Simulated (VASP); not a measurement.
# Si in VASP: notebook, part 2 of 3

VASP 6.6.1.

### Step 3. Electric field gradients, LDA (equal xx and yy strain of +2 %)

Contents of INCAR:

```
ALGO = Normal
EDIFF = 1E-8
ENCUT = 400
GGA_COMPAT = F
ISIF = 2
ISMEAR = -1
LASPH = T
LCHARG = F
LEFG = T
LREAL = F
LWAVE = F
NBANDS = 11
NELM = 120
PREC = Accurate
SIGMA = 0.08
```

Contents of KPOINTS:

```
k-points
0
Gamma
  12 12 12
```

Contents of POSCAR:

```
Si
1.0
    0.0000000000      2.7697794000      2.7154700000
    2.7697794000      0.0000000000      2.7154700000
    2.7697794000      2.7697794000      0.0000000000
Si
2
Direct
    0.5000000000      0.5000000000      0.5000000000
    0.7500000000      0.7500000000      0.7500000000
```

Potentials or basis: VASP PAW LDA potentials, release 64 (Si).

Run with:

```bash
$ cat potpaw_LDA.64/Si/POTCAR > POTCAR
$ mpirun -np 1 vasp_std > vasp.out
```

OUTCAR:

```text
EDIFF = 1E-8
   ENCUT = 400
   ISIF = 2
   ISMEAR = -1
   LASPH = T
   LREAL = F
   NELM = 120
   PREC = Accurate

 ion  position               nearest neighbor table
   1  0.500  0.500  0.500-   2 2.38   2 2.38   2 2.38   2 2.38
   2  0.750  0.750  0.750-   1 2.38   1 2.38   1 2.38   1 2.38

  LATTYP: Found a body centered tetragonal cell.
 ALAT       =     3.9170595923
 C/A-ratio  =     1.3864838847

  Lattice vectors:

 A1 = (   0.0000000000,  -2.7697794000,  -2.7154700000)
 A2 = (   0.0000000000,   2.7697794000,  -2.7154700000)
 A3 = (   2.7697794000,   0.0000000000,   2.7154700000)

Analysis of symmetry for initial positions (statically):
=====================================================================
 Subroutine PRICEL returns:
 Original cell was already a primitive cell.

 Routine SETGRP: Setting up the symmetry group for a
 body centered tetragonal supercell.

 Subroutine GETGRP returns: Found 16 space group operations
 (whereof  8 operations were pure point group operations)
 out of a pool of 16 trial point group operations.

The static configuration has the point symmetry D_2d.
 The point group associated with its full space group is D_4h.

Analysis of symmetry for dynamics (positions and initial velocities):
=====================================================================
 Subroutine PRICEL returns:
 Original cell was already a primitive cell.

 Routine SETGRP: Setting up the symmetry group for a
 body centered tetragonal supercell.

 Subroutine GETGRP returns: Found 16 space group operations
 (whereof  8 operations were pure point group operations)
 out of a pool of 16 trial point group operations.

The dynamic configuration has the point symmetry D_2d.
 The point group associated with its full space group is D_4h.

 Subroutine INISYM returns: Found 16 space group operations
 (whereof  8 operations are pure point group operations),
 and found     1 'primitive' translations

----------------------------------------------------------------------------------------

                                     Primitive cell

  volume of cell :      41.6644

  direct lattice vectors                    reciprocal lattice vectors
     0.000000000  2.769779400  2.715470000    -0.180519792  0.180519792  0.184130187
     2.769779400  0.000000000  2.715470000     0.180519792 -0.180519792  0.184130187
     2.769779400  2.769779400  0.000000000     0.180519792  0.180519792 -0.184130187

  length of vectors
     3.878847154  3.878847154  3.917059592     0.314767718  0.314767718  0.314767718

  position of ions in fractional coordinates (direct lattice)
     0.500000000  0.500000000  0.500000000
     0.750000000  0.750000000  0.750000000

  ion indices of the primitive-cell ions
   primitive index   ion index
                 1           1
                 2           2

----------------------------------------------------------------------------------------

 KPOINTS: k-points

[... 83 lines left out ...]
   EFERMI_NEDOS =   21; number of points for ismear=-14 and -15
   IALGO  =     38    algorithm
   IMIX   =      4    mixing-type and parameters
     AMIX     =   0.40;   BMIX     =  1.00
     AMIX_MAG =   1.60;   BMIX_MAG =  1.00
  volume/ion in A,a.u.               =      20.83       140.58
  Fermi-wavevector in a.u.,A,eV,Ry     =   0.944459  1.784768 12.136431  0.892003
  Thomas-Fermi vector in A             =   2.072266
   LORBIT       =      0    0 simple, 1 ext, 2 COOP (PROOUT), +10 PAW based schemes
   GGA     = CA    functional components
   LHFCALC =     F    Hartree Fock is set to
   AEXX    =    0.0000 exact exchange contribution
   IVDW    =     0    specifies the selected vdW correction
   LEPSILON=     F    determine dielectric tensor
   LRPA    =     F    only Hartree local field effects (RPA)
 non-spin polarized calculation
  energy-cutoff  :      400.00
  volume of cell :       41.66
 maximum number of plane-waves:       770
 NGX is ok and might be reduce to    28

 number of electron       8.0000000 magnetization

 Free energy of the ion-electron system (eV)
  ---------------------------------------------------
  ext. energy  EPLUGINS =         0.00000000
  ---------------------------------------------------
  free energy    TOTEN  =       -11.88175071 eV

  energy without entropy =      -11.88131620  energy(sigma->0) =      -11.88153346

 E-fermi :   5.6222     XC(G=0):  -9.4577

 val. band max:        5.4608482860   @ k =   0.0000   0.0000   0.0000
 cond. band min:       5.7914026154   @ k =   0.4167   0.4167   0.0000
 fundamental gap:      0.3305543294
 Fermi energy:         5.6221593082

 k-point     1 :       0.0000    0.0000    0.0000
  band No.  band energies     occupation
      1      -6.3187      2.00000
      2       5.3282      1.95052
      3       5.3282      1.95052
      4       5.4608      1.76501
      5       7.8316      0.00000
      6       7.9045      0.00000
      7       7.9045      0.00000
      8       8.1283      0.00000
      9      12.8839      0.00000
     10      12.9074      0.00000
     11      13.2492      0.00000
[... 309 lines left out ...]
 k-point    24 :      -0.4167    0.1667    0.0000
  band No.  band energies     occupation
      1      -3.8155      2.00000
      2      -1.2383      2.00000
      3       2.5356      2.00000
      4       3.7397      2.00000
      5       7.3330      0.00000
      6       9.3612      0.00000
      7       9.6385      0.00000
      8      12.9194      0.00000
      9      13.6529      0.00000
     10      14.0481      0.00000
     11      16.2896      0.00000

 [... further k-points ...]

------------------------ aborting loop because EDIFF is reached ----------------------------------------

  FORCE on cell =-STRESS in cart. coord.  units (eV):
  Direction    XX          YY          ZZ          XY          YZ          ZX
  --------------------------------------------------------------------------------------
  -------------------------------------------------------------------------------------
  Total       -1.3937703     -1.3937703     -0.9208141      0.0000000      0.0000000      0.0000000
  in kB      -53.5965000    -53.5965000    -35.4092869      0.0000000      0.0000000      0.0000000
  external PRESSURE =     -47.5340956 kB  Pullay stress =       0.0000000 kB

 VOLUME and BASIS-vectors are now :
 -----------------------------------------------------------------------------
  energy-cutoff  :      400.00
  volume of cell :       41.66
      direct lattice vectors                 reciprocal lattice vectors
     0.000000000  2.769779400  2.715470000    -0.180519792  0.180519792  0.184130187
     2.769779400  0.000000000  2.715470000     0.180519792 -0.180519792  0.184130187
     2.769779400  2.769779400  0.000000000     0.180519792  0.180519792 -0.184130187

 POSITION                                       TOTAL-FORCE (eV/Angst)
 -----------------------------------------------------------------------------------
      2.76978      2.76978      2.71547         0.000000      0.000000      0.000000
      4.15467      4.15467      4.07320        -0.000000     -0.000000     -0.000000
 -----------------------------------------------------------------------------------
    total drift:                                0.000000      0.000000     -0.000000

  FREE ENERGIE OF THE ION-ELECTRON SYSTEM (eV)
  ---------------------------------------------------
  free  energy   TOTEN  =       -11.8817507109 eV

  energy  without entropy=      -11.8813162024  energy(sigma->0) =      -11.88153346

 Electric field gradients (V/A^2)
---------------------------------------------------------------------
 ion       V_xx      V_yy      V_zz      V_xy      V_xz      V_yz
---------------------------------------------------------------------
   1      -0.119    -0.119     0.237     0.000    -0.000    -0.000
   2      -0.119    -0.119     0.237     0.000    -0.000    -0.000
---------------------------------------------------------------------

 Electric field gradients after diagonalization (V/A^2)
 (convention: |V_zz| > |V_xx| > |V_yy|)
----------------------------------------------------------------------
 ion       V_xx      V_yy      V_zz     asymmetry (V_yy - V_xx)/ V_zz
----------------------------------------------------------------------
   1      -0.119    -0.119     0.237       0.000
   2      -0.119    -0.119     0.237       0.000
----------------------------------------------------------------------

           NMR quadrupolar parameters

 Cq : quadrupolar parameter    Cq=e*Q*V_zz/h
 eta: asymmetry parameters     (V_yy - V_xx)/ V_zz
 Q  : nuclear electric quadrupole moment in mb (millibarn)
----------------------------------------------------------------------
 ion       Cq(MHz)       eta       Q (mb)
----------------------------------------------------------------------
   1       0.001       0.000       1.000
   2       0.001       0.000       1.000
----------------------------------------------------------------------
```

stdout:

```text
POSCAR found type information on POSCAR Si
 POSCAR found :  1 types and       2 ions
 scaLAPACK will be used
 LDA part: xc-table for (Slater(with rela. corr.)+CA(PZ))
 , standard interpolation
 POSCAR, INCAR and KPOINTS ok, starting setup
 FFT: planning ... GRIDC
 FFT: planning ... GRID_SOFT
 FFT: planning ... GRID
 WAVECAR not read
 entering main loop
ion   1

ion   2
```

It took 84 s on 1 thread of Intel Xeon 8481C, shared host; peak memory 0.16 GiB.

What came out:

* Free energy: -11.8818 eV
* Pressure: -4.8 GPa
* Band gap on the k mesh: 0.33 eV (least direct gap 2.35 eV)
* Largest electric field gradient by atom: Si +0.24 V/Å²

Stress tensor (GPa, compression positive):
```
-5.36  0.00  0.00
 0.00 -5.36  0.00
 0.00  0.00 -3.54
```

Levels at points of the mesh, in eV from the valence-band top:
| k point | band 1 | band 2 | band 3 | band 4 | band 5 | band 6 | band 7 | band 8 | band 9 |
| --- | --- | --- | --- | --- | --- | --- | --- | --- | --- |
| (0.00, 0.00, 0.00) | -11.78 | -0.13 | -0.13 | 0.00 | 2.37 | 2.44 | 2.44 | 2.67 | 7.42 |
| (0.50, 0.00, 0.00) | -9.54 | -6.90 | -1.34 | -1.16 | 1.19 | 3.14 | 3.30 | 7.37 | 10.21 |
| (0.50, 0.50, 0.00) | -7.71 | -7.71 | -2.93 | -2.93 | 0.49 | 0.49 | 9.54 | 9.54 | 10.75 |
| (0.50, 0.00, 0.50) | -7.82 | -7.82 | -2.79 | -2.79 | 0.64 | 0.64 | 9.51 | 9.51 | 10.74 |

Caveat: the cell differs from its parent crystal (equal xx and yy strain of +2 %); the cell stands under tension; without QUAD_EFG the Cq values of the log hold for a quadrupole moment of 1 mb, not for the nuclei.

### Step 4. Electric field gradients, LDA (equal xx and yy strain of -2 %)

Contents of INCAR:

```
SYSTEM = Si
PREC = Accurate
ENCUT = 400
EDIFF = 1E-8
ISMEAR = -1
SIGMA = 0.08
LREAL = .False.
LASPH = .True.
NELM = 120
ALGO = Normal
ISIF = 2
LWAVE = .False.
LCHARG = .False.
LEFG = .True.
NBANDS = 11
GGA_COMPAT = .False.
```

Contents of KPOINTS:

```
regular mesh
0
Gamma
  12 12 12
  0 0 0
```

Contents of POSCAR:

```
Si
1.0
    0.0000000000      2.6611606000      2.7154700000
    2.6611606000      0.0000000000      2.7154700000
    2.6611606000      2.6611606000      0.0000000000
Si
2
Direct
    0.5000000000      0.5000000000      0.5000000000
    0.7500000000      0.7500000000      0.7500000000
```

Potentials or basis: VASP PAW LDA potentials, release 64 (Si).

Run with:

```bash
$ cat potpaw_LDA.64/Si/POTCAR > POTCAR
$ mpirun -np 1 vasp_std > vasp.out
```

OUTCAR:

```text
SYSTEM = Si
   PREC = Accurate
   ENCUT = 400
   EDIFF = 1E-8
   ISMEAR = -1
   LREAL = .False.
   LASPH = .True.
   NELM = 120
   ISIF = 2

 ion  position               nearest neighbor table
   1  0.500  0.500  0.500-   2 2.32   2 2.32   2 2.32   2 2.32
   2  0.750  0.750  0.750-   1 2.32   1 2.32   1 2.32   1 2.32

  LATTYP: Found a body centered tetragonal cell.
 ALAT       =     3.7634494122
 C/A-ratio  =     1.4430750636

  Lattice vectors:

 A1 = (  -2.6611606000,   0.0000000000,   2.7154700000)
 A2 = (   2.6611606000,   0.0000000000,   2.7154700000)
 A3 = (   0.0000000000,   2.6611606000,  -2.7154700000)

Analysis of symmetry for initial positions (statically):
=====================================================================
 Subroutine PRICEL returns:
 Original cell was already a primitive cell.

 Routine SETGRP: Setting up the symmetry group for a
 body centered tetragonal supercell.

 Subroutine GETGRP returns: Found 16 space group operations
 (whereof  8 operations were pure point group operations)
 out of a pool of 16 trial point group operations.

The static configuration has the point symmetry D_2d.
 The point group associated with its full space group is D_4h.

Analysis of symmetry for dynamics (positions and initial velocities):
=====================================================================
 Subroutine PRICEL returns:
 Original cell was already a primitive cell.

 Routine SETGRP: Setting up the symmetry group for a
 body centered tetragonal supercell.

 Subroutine GETGRP returns: Found 16 space group operations
 (whereof  8 operations were pure point group operations)
 out of a pool of 16 trial point group operations.

[... 166 lines left out ...]
      9      13.7448      0.00000
     10      14.0404      0.00000
     11      14.1289      0.00000
[... 309 lines left out ...]
 k-point    24 :      -0.4167    0.1667    0.0000
  band No.  band energies     occupation
      1      -3.3230      2.00000
      2      -0.7760      2.00000
      3       2.9910      2.00000
      4       4.6502      2.00000
      5       8.4265      0.00000
      6      10.1553      0.00000
      7      10.6237      0.00000
      8      14.3755      0.00000
      9      14.7587      0.00000
     10      14.9883      0.00000
     11      17.3203      0.00000

 [... further k-points ...]
[... 5 lines left out ...]
  --------------------------------------------------------------------------------------
  -------------------------------------------------------------------------------------
  Total        0.7601850      0.7601850      0.2820427      0.0000000      0.0000000      0.0000000
  in kB       31.6674223     31.6674223     11.7491994      0.0000000      0.0000000      0.0000000
  external PRESSURE =      25.0280147 kB  Pullay stress =       0.0000000 kB

 VOLUME and BASIS-vectors are now :
 -----------------------------------------------------------------------------
  energy-cutoff  :      400.00
  volume of cell :       38.46
      direct lattice vectors                 reciprocal lattice vectors
     0.000000000  2.661160600  2.715470000    -0.187887946  0.187887946  0.184130187
     2.661160600  0.000000000  2.715470000     0.187887946 -0.187887946  0.184130187
     2.661160600  2.661160600  0.000000000     0.187887946  0.187887946 -0.184130187

 POSITION                                       TOTAL-FORCE (eV/Angst)
 -----------------------------------------------------------------------------------
      2.66116      2.66116      2.71547        -0.000000     -0.000000     -0.000000
      3.99174      3.99174      4.07320         0.000000      0.000000      0.000000
 -----------------------------------------------------------------------------------
    total drift:                                0.000000      0.000000     -0.000000

  FREE ENERGIE OF THE ION-ELECTRON SYSTEM (eV)
  ---------------------------------------------------
  free  energy   TOTEN  =       -11.9086642415 eV

  energy  without entropy=      -11.9078975435  energy(sigma->0) =      -11.90828089

 Electric field gradients (V/A^2)
---------------------------------------------------------------------
 ion       V_xx      V_yy      V_zz      V_xy      V_xz      V_yz
---------------------------------------------------------------------
   1       0.065     0.065    -0.129    -0.000    -0.000    -0.000
   2       0.065     0.065    -0.129    -0.000    -0.000    -0.000
---------------------------------------------------------------------

 Electric field gradients after diagonalization (V/A^2)
 (convention: |V_zz| > |V_xx| > |V_yy|)
----------------------------------------------------------------------
 ion       V_xx      V_yy      V_zz     asymmetry (V_yy - V_xx)/ V_zz
----------------------------------------------------------------------
   1       0.065     0.064    -0.129       0.003
   2       0.065     0.064    -0.129       0.003
----------------------------------------------------------------------

           NMR quadrupolar parameters

 Cq : quadrupolar parameter    Cq=e*Q*V_zz/h
 eta: asymmetry parameters     (V_yy - V_xx)/ V_zz
 Q  : nuclear electric quadrupole moment in mb (millibarn)
----------------------------------------------------------------------
 ion       Cq(MHz)       eta       Q (mb)
----------------------------------------------------------------------
   1      -0.000       0.003       1.000
   2      -0.000       0.003       1.000
----------------------------------------------------------------------
```

OSZICAR:

```text
N       E                     dE             d eps       ncg     rms          rms(c)
DAV:   1     0.537103881975E+01    0.53710E+01   -0.29146E+03  3594   0.484E+02
DAV:   2    -0.116981120177E+02   -0.17069E+02   -0.16387E+02  4834   0.804E+01
DAV:   3    -0.121928089743E+02   -0.49470E+00   -0.49337E+00  4492   0.122E+01
DAV:   4    -0.121968498602E+02   -0.40409E-02   -0.40403E-02  4352   0.141E+00
DAV:   5    -0.121968892518E+02   -0.39392E-04   -0.39391E-04  4667   0.125E-01    0.526E+00
DAV:   6    -0.119969811141E+02    0.19991E+00   -0.11996E-01  4051   0.137E+00    0.316E+00
DAV:   7    -0.119085589541E+02    0.88422E-01   -0.20720E-01  4143   0.186E+00    0.274E-01
DAV:   8    -0.119086966753E+02   -0.13772E-03   -0.86808E-03  4090   0.509E-01    0.872E-02
DAV:   9    -0.119086596852E+02    0.36990E-04   -0.25682E-04  4428   0.822E-02    0.652E-02
DAV:  10    -0.119086643661E+02   -0.46809E-05   -0.18529E-05  4190   0.249E-02    0.312E-02
DAV:  11    -0.119086642391E+02    0.12697E-06   -0.10501E-06  4268   0.537E-03    0.207E-03
DAV:  12    -0.119086642415E+02   -0.23743E-08   -0.23317E-08  4301   0.909E-04
   1 F= -.11908664E+02 E0= -.11908281E+02  d E =-.766698E-03
```

It took 27 s on 1 thread of Intel Xeon 8481C, shared host; peak memory 0.16 GiB.

What came out:

| Item | Value |
| --- | --- |
| Free energy | -11.9087 eV |
| Pressure | 2.5 GPa |
| Band gap on the k mesh | 0.29 eV (least direct gap 2.47 eV) |
| Largest electric field gradient by atom | Si -0.13 V/Å² |

Stress tensor (GPa, compression positive):
```
3.17 0.00 0.00
0.00 3.17 0.00
0.00 0.00 1.17
```

Levels at points of the mesh, in eV from the valence-band top:
```
           k point  band 2  band 3  band 4  band 5  band 6  band 7
(0.00, 0.00, 0.00)   -0.15    0.00    0.00    2.47    2.47    2.54
(0.50, 0.00, 0.00)   -7.23   -1.38   -1.18    1.51    3.16    3.31
(0.50, 0.50, 0.00)   -8.08   -2.90   -2.90    0.59    0.59   10.30
(0.50, 0.00, 0.50)   -7.95   -3.06   -3.06    0.42    0.42   10.18
```

Caveat: the cell differs from its parent crystal (equal xx and yy strain of -2 %); without QUAD_EFG the Cq values of the log hold for a quadrupole moment of 1 mb, not for the nuclei.

(Part 2 of 3 ends here.)
